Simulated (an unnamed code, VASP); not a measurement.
# Two plane-wave programs on Ti2VC3

The input INCAR:

```
PREC     = Accurate       # precision mode
ENCUT    = 520            # plane-wave cutoff, eV
EDIFF    = 1E-6           # SCF threshold, eV
ISMEAR   = 1              # smearing method
SIGMA    = 0.05           # smearing width, eV
LREAL    = F              # projectors in reciprocal space
LASPH    = T              # aspherical terms in the spheres
NELM     = 120            # most SCF steps
ALGO     = Normal         # electronic algorithm
ISIF     = 2              # what is computed and relaxed
LWAVE    = F              # write WAVECAR
LCHARG   = F              # write CHGCAR
LDIPOL   = T            
IDIPOL   = 3            
DIPOL    = 0.5 0.5 0.500
GGA      = PE             # functional
NBANDS   = 34             # bands
GGA_COMPAT= F            
NELMDL   = -8
```

The input KPOINTS:

```
regular mesh
0
Gamma
  13 13 1
```

Contents of POSCAR:

```
Ti2VC3
1.0
    3.0637012665      0.0000000000      0.0000000000
    0.0000000000      3.0637012665      0.0000000000
    0.0000000000      0.0000000000     20.3327000000
Ti C V
2 3 1
Direct
    0.2500000000      0.2500000000      0.3973128661
    0.2500000000      0.2500000000      0.6026871337
    0.7500000000      0.7500000000      0.3923184609
    0.2500000000      0.2500000000      0.5000000003
    0.7500000000      0.7500000000      0.6076815387
    0.7500000000      0.7500000000      0.5000000003
```

Input for the unnamed code:

```yaml
crystal:
  lattice:
    - [3.0637012665, 0.0, 0.0]
    - [0.0, 3.0637012665, 0.0]
    - [0.0, 0.0, 20.3327]
  atoms:
    - { symbol: Ti, position: [0.25, 0.25, 0.3973128661] }
    - { symbol: C, position: [0.75, 0.75, 0.3923184609] }
    - { symbol: V, position: [0.75, 0.75, 0.5000000003] }
    - { symbol: C, position: [0.25, 0.25, 0.5000000003] }
    - { symbol: Ti, position: [0.25, 0.25, 0.6026871337] }
    - { symbol: C, position: [0.75, 0.75, 0.6076815387] }
kpoints:
  mp_grid: { grid: [13, 13, 1] }
scf:
  occupations: { method: cold, width: 0.05 }
hamiltonian:
  xc: pbe
  pseudopotentials: { kind: paw }
output:
  forces: true
  stress: true
  eigenvalues: true
  write_density: true
  write_potential: true
  elf: true
  volumetric_format: npy
efield:
  axis: 3
  amplitude: 0
  dipole_correction: true
```

Alike in both runs: task single point; functional PBE; k mesh 13 × 13 × 1; no spin polarisation.

```csv
,VASP,unnamed code
version,VASP 6.6.1,unnamed code
potentials or method,"VASP PAW PBE potentials, release 64 (Ti_sv, C, V_sv)","PAW with the unnamed code's default frozen-core files, scalar-relativistic"
plane-wave cutoff (eV),520,420
occupations,"methfessel-paxton of order 1, width 0.05 eV","cold, width 0.05 eV"
valence electrons in the cell,49,49
```

```csv
,VASP,unnamed code,unnamed code less VASP
gap on the k mesh at the Fermi level (eV),none,none,-
rms of the force components (eV/Å),0.227,0.231,+0.0046
```

A gap of «none» marks a metal or a gap that the smearing closes. The unnamed code's warnings: xc potential rough in thin density.

Run times:

|  | unnamed code | VASP |
| --- | --- | --- |
| wall time | 10 s | not given |
| run on | 2 threads | 1 core |
| processor | Intel Xeon Platinum 8375C (Ice Lake) | Intel Xeon 8481C |
| launch command | `dft run input.yaml --threads 2 --pin off --max-ram 4096MiB --backend cpu --events-out ev --progress --plain --runs-dir out` | `mpirun -np 1 vasp_std > vasp.out` |

Each time is that of a single run on a host shared with other jobs, which can slow it. A time includes anything else that the run computed. The unnamed code was a development build. These times show the scale of the cost.
